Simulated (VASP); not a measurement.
# SrTiC (P-6m2) in VASP: notebook

SrTiC is run at these levels: PBE; tasks: single point, relaxation of cell and atoms.

Everything below comes from runs of VASP 6.6.1. Logs are shortened: lines on timing, memory, paths and dates and some standing lists are left out, and cuts for length are marked.

## 1. The cell of the first run

The structure is hexagonal, space group P-6m2 (No. 187). Conventional cell: a = 3.640 Å, b = 3.640 Å, c = 5.167 Å, α = 90.00°, β = 90.00°, γ = 120.00°. Within 4.4 Å of Sr (site symmetry -6m2) lie 6 Ti at 3.33 Å and 6 C at 3.33 Å and 6 Sr at 3.64 Å. Ti (site symmetry -6m2) has 3 C at 2.10 Å within 2.8 Å. C (site symmetry -6m2) has 3 Ti at 2.10 Å within 2.8 Å.

The cell was generated, and may not be a known phase.

## 2. Single point, PBE

INCAR reads:

```
ALGO = Normal
EDIFF = 1E-6
ENCUT = 600
GGA = PE
GGA_COMPAT = False
ISIF = 2
ISMEAR = 0
LASPH = True
LCHARG = True
LELF = True
LREAL = False
LVHAR = True
LWAVE = False
NBANDS = 20
NELM = 120
PREC = Accurate
SIGMA = 0.1
```

KPOINTS reads:

```
k-points
0
Gamma
  6 6 4
```

POSCAR reads:

```
SrTiC
1.0
    3.6397184756      0.0000000000      0.0000000000
   -1.8198592378      3.1520886625      0.0000000000
    0.0000000000      0.0000000000      5.1672821162
Sr Ti C
1 1 1
Direct
    0.0000000000      0.0000000000      0.0000000000
    0.6666666667      0.3333333333      0.5000000000
    0.3333333333      0.6666666667      0.5000000000
```

Potentials or basis: VASP PAW PBE potentials, release 64 (Sr_sv, Ti_sv, C).

On the command line:

```bash
> cat potpaw_PBE.64/Sr_sv/POTCAR potpaw_PBE.64/Ti_sv/POTCAR potpaw_PBE.64/C/POTCAR > POTCAR
> mpirun -np 1 vasp_std > vasp.out
```

OUTCAR:

```text
EDIFF = 1E-6
   ENCUT = 600
   GGA = PE
   ISIF = 2
   ISMEAR = 0
   LASPH = True
   LREAL = False
   NELM = 120
   PREC = Accurate

 ion  position               nearest neighbor table
   1  0.000  0.000  0.000-   2 3.33   3 3.33   2 3.33   3 3.33   2 3.33   2 3.33   3 3.33   3 3.33
                             2 3.33   2 3.33   3 3.33   3 3.33
   2  0.667  0.333  0.500-   3 2.10   3 2.10   3 2.10   1 3.33   1 3.33   1 3.33   1 3.33   1 3.33
                             1 3.33
   3  0.333  0.667  0.500-   2 2.10   2 2.10   2 2.10   1 3.33   1 3.33   1 3.33   1 3.33   1 3.33
                             1 3.33

  LATTYP: Found a hexagonal cell.
 ALAT       =     3.6397184756
 C/A-ratio  =     1.4196928006

  Lattice vectors:

 A1 = (   3.6397184756,   0.0000000000,   0.0000000000)
 A2 = (  -1.8198592378,   3.1520886625,   0.0000000000)
 A3 = (   0.0000000000,   0.0000000000,   5.1672821162)

Analysis of symmetry for initial positions (statically):
=====================================================================
 Subroutine PRICEL returns:
 Original cell was already a primitive cell.

 Routine SETGRP: Setting up the symmetry group for a
 hexagonal supercell.

 Subroutine GETGRP returns: Found 12 space group operations
 (whereof 12 operations were pure point group operations)
 out of a pool of 24 trial point group operations.

The static configuration has the point symmetry D_3h.

Analysis of symmetry for dynamics (positions and initial velocities):
=====================================================================
 Subroutine PRICEL returns:
 Original cell was already a primitive cell.

 Routine SETGRP: Setting up the symmetry group for a
 hexagonal supercell.

 Subroutine GETGRP returns: Found 12 space group operations
 (whereof 12 operations were pure point group operations)
 out of a pool of 24 trial point group operations.

The dynamic configuration has the point symmetry D_3h.

 Subroutine INISYM returns: Found 12 space group operations
 (whereof 12 operations are pure point group operations),
 and found     1 'primitive' translations

----------------------------------------------------------------------------------------

                                     Primitive cell

  volume of cell :      59.2828

  direct lattice vectors                    reciprocal lattice vectors
     3.639718476  0.000000000  0.000000000     0.274746524  0.158624980  0.000000000
    -1.819859238  3.152088663  0.000000000     0.000000000  0.317249959  0.000000000
     0.000000000  0.000000000  5.167282116     0.000000000  0.000000000  0.193525335

  length of vectors
     3.639718476  3.639718476  5.167282116     0.317249959  0.317249959  0.193525335

  position of ions in fractional coordinates (direct lattice)
     0.000000000  0.000000000  0.000000000
     0.666666667  0.333333333  0.500000000
     0.333333333  0.666666667  0.500000000

  ion indices of the primitive-cell ions
   primitive index   ion index
                 1           1
                 2           2
                 3           3

----------------------------------------------------------------------------------------

 KPOINTS: k-points

Automatic generation of k-mesh.
 Grid dimensions read from file:
 generate k-points for:    6    6    4

 Generating k-lattice:

  Cartesian coordinates                     Fractional coordinates (reciprocal lattice)
     0.045791087  0.026437497  0.000000000     0.166666667  0.000000000  0.000000000
     0.000000000  0.052874993  0.000000000     0.000000000  0.166666667  0.000000000
     0.000000000  0.000000000  0.048381334     0.000000000  0.000000000  0.250000000

  Length of vectors
     0.052874993  0.052874993  0.048381334

  Shift w.r.t. Gamma in fractional coordinates (k-lattice)
     0.000000000  0.000000000  0.000000000

 Subroutine IBZKPT returns following result:
 ===========================================

 Found     21 irreducible k-points:

 Following reciprocal coordinates:
            Coordinates               Weight
  0.000000  0.000000  0.000000      1.000000
  0.166667  0.000000  0.000000      6.000000
  0.333333 -0.000000  0.000000      6.000000
  0.500000  0.000000  0.000000      3.000000
  0.166667  0.166667  0.000000      6.000000
  0.333333  0.166667  0.000000     12.000000
[... 13 lines left out ...]
  0.333333  0.166667  0.500000     12.000000
  0.333333  0.333333  0.500000      2.000000
   k-points           NKPTS =     21   k-points in BZ     NKDIM =     21   number of bands    NBANDS=     20
   number of dos      NEDOS =    301   number of ions     NIONS =      3
   total plane-waves  NPLWV =  37800
   dimension x,y,z NGX =    30 NGY =   30 NGZ =   42
   dimension x,y,z NGXF=    60 NGYF=   60 NGZF=   84
   ions per type =               1   1   1
   NGX,Y,Z   is equivalent  to a cutoff of  13.70, 13.70, 13.51 a.u.
   NGXF,Y,Z  is equivalent  to a cutoff of  27.41, 27.41, 27.03 a.u.
 SYSTEM =  unknown system
   PREC   = accura    normal or accurate (medium, high low for compatibility)
   ISTART =      0    job   : 0-new  1-cont  2-samecut
   ICHARG =      2    charge: 1-file 2-atom 10-const
   ISPIN  =      1    spin polarized calculation?
   LNONCOLLINEAR =      F non collinear calculations
   LSORBIT =      F    spin-orbit coupling
   LASPH  =      T    aspherical Exc in radial PAW
   ENCUT  =  600.0 eV  44.10 Ry    6.64 a.u.   7.27  7.27 10.32*2*pi/ulx,y,z
   NELM   =    120;   NELMIN=  2; NELMDL= -5     # of ELM steps
   EDIFF  = 0.1E-05   stopping-criterion for ELM
   LREAL  =      F    real-space projection
   EDIFFG = 0.1E-04   stopping-criterion for IOM
   NSW    =      0    number of steps for IOM
   IBRION =     -1    ionic relax: 0-MD 1-quasi-New 2-CG
   NFREE  =      0    steps in history (QN), initial steepest desc. (CG)
   ISIF   =      2    stress and relaxation
   ISYM   =      2    0-nonsym 1-usesym 2-fastsym
   POTIM  = 0.5000    time-step for ionic-motion
   TEBEG  =    0.0;   TEEND  =   0.0 temperature during run
   PSTRESS=    0.0 pullay stress
   NELECT =      26.0000    total number of electrons
   NUPDOWN=      -1.0000    fix difference up-down
   EMIN   =  10.00;   EMAX   =-10.00  energy-range for DOS
   EFERMI =   0.00;   METHOD = LEGACY
   ISMEAR =     0;   SIGMA  =   0.10  broadening in eV -4-tet -1-fermi 0-gaus
   EFERMI_NEDOS =   21; number of points for ismear=-14 and -15
   IALGO  =     38    algorithm
   IMIX   =      4    mixing-type and parameters
     AMIX     =   0.40;   BMIX     =  1.00
     AMIX_MAG =   1.60;   BMIX_MAG =  1.00
  volume/ion in A,a.u.               =      19.76       133.35
  Fermi-wavevector in a.u.,A,eV,Ry     =   1.243817  2.350473 21.049311  1.547081
  Thomas-Fermi vector in A             =   2.378111
   LORBIT       =      0    0 simple, 1 ext, 2 COOP (PROOUT), +10 PAW based schemes
   GGA     = PE    functional components
   LHFCALC =     F    Hartree Fock is set to
   AEXX    =    0.0000 exact exchange contribution
   IVDW    =     0    specifies the selected vdW correction
   LEPSILON=     F    determine dielectric tensor
   LRPA    =     F    only Hartree local field effects (RPA)
 non-spin polarized calculation
 Gauss-broadening in eV      SIGMA  =   0.10
  energy-cutoff  :      600.00
  volume of cell :       59.28
 maximum number of plane-waves:      2001
 NGX is ok and might be reduce to    30

 number of electron      25.9999996 magnetization

 Free energy of the ion-electron system (eV)
  ---------------------------------------------------
  ext. energy  EPLUGINS =         0.00000000
  ---------------------------------------------------
  free energy    TOTEN  =       -18.15091773 eV

  energy without entropy =      -18.14367547  energy(sigma->0) =      -18.14729660

 E-fermi :   5.1780     XC(G=0): -10.0201

 val. band max:        5.0029487956   @ k =   0.1667   0.1667   0.5000
 cond. band min:       5.2104628895   @ k =   0.1667   0.0000   0.5000
 fundamental gap:      0.2075140939
 Fermi energy:         5.1779542646

 k-point     1 :       0.0000    0.0000    0.0000
  band No.  band energies     occupation
      1     -51.8609      2.00000
      2     -30.6209      2.00000
      3     -28.1466      2.00000
      4     -28.0952      2.00000
      5     -28.0952      2.00000
      6     -12.6951      2.00000
[... 12 lines left out ...]
     19       8.5814      0.00000
     20      10.7317      0.00000

 k-point     2 :       0.1667    0.0000    0.0000
  band No.  band energies     occupation
      1     -51.8596      2.00000
      2     -30.6023      2.00000
      3     -28.1443      2.00000
      4     -28.1144      2.00000
      5     -28.1003      2.00000
      6     -12.6666      2.00000
[... 12 lines left out ...]
     19       9.1299      0.00000
     20      10.4081      0.00000

 k-point     3 :       0.3333   -0.0000    0.0000
  band No.  band energies     occupation
      1     -51.8569      2.00000
      2     -30.5647      2.00000
      3     -28.1525      2.00000
      4     -28.1397      2.00000
      5     -28.1105      2.00000
      6     -12.9121      2.00000
[... 12 lines left out ...]
     19       9.5143      0.00000
     20       9.5843      0.00000

 k-point     4 :       0.5000    0.0000    0.0000
  band No.  band energies     occupation
      1     -51.8556      2.00000
      2     -30.5458      2.00000
      3     -28.1715      2.00000
      4     -28.1374      2.00000
      5     -28.1156      2.00000
      6     -13.0806      2.00000
[... 360 lines left out ...]
 k-point    20 :       0.3333    0.1667    0.5000
  band No.  band energies     occupation
      1     -51.8555      2.00000
      2     -30.5447      2.00000
      3     -28.1643      2.00000
      4     -28.1373      2.00000
      5     -28.1249      2.00000
      6     -12.9809      2.00000
[... 12 lines left out ...]
     19       9.4430      0.00000
     20       9.5754      0.00000

 k-point    21 :       0.3333    0.3333    0.5000
  band No.  band energies     occupation
      1     -51.8549      2.00000
      2     -30.5346      2.00000
      3     -28.1572      2.00000
      4     -28.1445      2.00000
      5     -28.1370      2.00000
      6     -12.8587      2.00000
[... 12 lines left out ...]
     19       9.1693      0.00000
     20       9.7388      0.00000

------------------------ aborting loop because EDIFF is reached ----------------------------------------

  FORCE on cell =-STRESS in cart. coord.  units (eV):
  Direction    XX          YY          ZZ          XY          YZ          ZX
  --------------------------------------------------------------------------------------
  -------------------------------------------------------------------------------------
  Total        0.0465338      0.0465338      0.0935512     -0.0000000      0.0000000      0.0000000
  in kB        1.2576223      1.2576223      2.5283175     -0.0000000      0.0000000      0.0000000
  external PRESSURE =       1.6811874 kB  Pullay stress =       0.0000000 kB

 VOLUME and BASIS-vectors are now :
 -----------------------------------------------------------------------------
  energy-cutoff  :      600.00
  volume of cell :       59.28
      direct lattice vectors                 reciprocal lattice vectors
     3.639718476  0.000000000  0.000000000     0.274746524  0.158624980  0.000000000
    -1.819859238  3.152088663  0.000000000     0.000000000  0.317249959  0.000000000
     0.000000000  0.000000000  5.167282116     0.000000000  0.000000000  0.193525335

 POSITION                                       TOTAL-FORCE (eV/Angst)
 -----------------------------------------------------------------------------------
      0.00000      0.00000      0.00000        -0.000000      0.000000      0.000000
      1.81986      1.05070      2.58364         0.000000      0.000000      0.000000
     -0.00000      2.10139      2.58364        -0.000000      0.000000      0.000000
 -----------------------------------------------------------------------------------
    total drift:                               -0.000001      0.000001      0.000000

  FREE ENERGIE OF THE ION-ELECTRON SYSTEM (eV)
  ---------------------------------------------------
  free  energy   TOTEN  =       -18.1509177254 eV

  energy  without entropy=      -18.1436754700  energy(sigma->0) =      -18.14729660
```

It took 62 s on 1 thread of Intel Xeon 8481C, shared host; peak memory 0.2 GiB.

What came out:

```yaml
Free_energy: -18.1509 eV
Pressure: 0.2 GPa
Band_gap_on_the_k_mesh: zero (bands 13 and 14 overlap by 0.40 eV)
```

Levels at points of the mesh, in eV from the Fermi level:
```
           k point  band 9  band 10  band 11  band 12  band 13  band 14  band 15  band 16  band 17  band 18
(0.00, 0.00, 0.00)  -10.35    -2.82    -2.82    -2.65    -1.85     1.08     1.08     1.84     3.10     3.10
(0.50, 0.00, 0.00)   -9.17    -3.74    -2.82    -1.20    -1.00     0.48     0.98     1.41     1.60     2.63
(0.00, 0.00, 0.50)  -10.05    -3.93    -2.86    -2.86     0.18     0.67     0.85     0.85     3.75     3.75
(0.50, 0.00, 0.50)   -9.23    -3.26    -2.90    -1.30    -0.44     0.05     0.91     1.18     1.62     2.15
```

## 3. Relaxation of cell and atoms, PBE

This run uses another cell than the first one, of 21.55 Å³/atom.

INCAR reads:

```
SYSTEM = SrTiC
  ALGO = Normal
  EDIFF = 1E-7
  EDIFFG = -0.04
  ENCUT = 600
  GGA = PE
  GGA_COMPAT = .FALSE.
  IBRION = 2
  ISIF = 3
  ISMEAR = 0
  LASPH = .TRUE.
  LCHARG = .FALSE.
  LREAL = .FALSE.
  LWAVE = .FALSE.
  NELM = 120
  NELMIN = 4
  NSW = 90
  PREC = Accurate
  SIGMA = 0.1
```

KPOINTS reads:

```
k-points
0
G
  6 6 4
  0 0 0
```

POSCAR reads:

```
SrTiC
1.0
    4.1241855200      0.0000000000      0.0000000000
   -2.0620927600      3.5716494300      0.0000000000
    0.0000000000      0.0000000000      4.3897009600
Sr Ti C
1 1 1
Direct
    0.0000000000      0.0000000000      0.0000000000
    0.6666666700      0.3333333300      0.5000000000
    0.3333333300      0.6666666700      0.5000000000
```

Potentials or basis: VASP PAW PBE potentials, release 64 (Sr_sv, Ti_sv, C).

On the command line:

```bash
> cat potpaw_PBE.64/Sr_sv/POTCAR potpaw_PBE.64/Ti_sv/POTCAR potpaw_PBE.64/C/POTCAR > POTCAR
> mpirun -np 1 vasp_std > vasp.out
```

Run time: 3.3 min. Hardware: 1 thread of Intel Xeon 8481C, shared host; peak memory 0.23 GiB.

It converged, with:

```
Free energy                           : -18.1528 eV
Relaxed volume                        : 19.76 Å³/atom
Relaxed cell                          : a = 3.644 Å, b = 3.644 Å, c = 5.155 Å, α = 90.00°, β = 90.00°, γ = 120.00°
Space group after relaxing (to 0.1 Å) : P-6m2 (No. 187)
Energy gained by relaxing             : 358.4 meV/atom
Ionic steps                           : 8
Pressure after relaxing               : 0.0 GPa
Band gap on the k mesh                : zero (bands 13 and 14 overlap by 0.41 eV)
```

Stress tensor (GPa, compression positive):
```
-0.11  0.00  0.00
 0.00 -0.11  0.00
 0.00  0.00  0.31
```

The path:
```tsv
step	energy change (eV)	largest force (eV/Å)	pressure (GPa)	volume (Å³)
1	0.0000	0.0000	-10.71	64.66
2	-0.7396	0.0000	7.17	51.80
3	-0.7573	0.0000	4.03	53.17
4	-0.9330	0.0000	3.10	54.93
5	-0.9954	0.0000	2.68	59.51
6	-1.0629	0.0000	2.39	57.71
7	-1.0619	0.0000	-2.17	60.96
8	-1.0752	0.0000	0.03	59.27
```

Final structure:
```xyz
3
Lattice="3.6437 0.0000 0.0000 -1.8218 3.1555 0.0000 0.0000 0.0000 5.1550" Properties=species:S:1:pos:R:3 pbc="T T T"
Sr    0.0000    0.0000    0.0000
Ti    1.8219    1.0518    2.5775
C     0.0000    2.1037    2.5775
```

Levels at points of the mesh, in eV from the Fermi level:
| k point | band 10 | band 11 | band 12 | band 13 | band 14 | band 15 | band 16 | band 17 |
| --- | --- | --- | --- | --- | --- | --- | --- | --- |
| (0.00, 0.00, 0.00) | -2.83 | -2.83 | -2.64 | -1.84 | 1.07 | 1.07 | 1.85 | 3.09 |
| (0.50, 0.00, 0.00) | -3.75 | -2.82 | -1.21 | -1.01 | 0.46 | 0.97 | 1.42 | 1.61 |
| (0.00, 0.00, 0.50) | -3.93 | -2.87 | -2.87 | 0.19 | 0.69 | 0.84 | 0.84 | 3.75 |
| (0.50, 0.00, 0.50) | -3.26 | -2.91 | -1.32 | -0.43 | 0.06 | 0.90 | 1.16 | 1.62 |

Caveat: a cell axis changed by over 15 % at a fixed basis, so the end point is rough.

The gap in the log of VASP goes by the Fermi energy; the results here count the filled bands.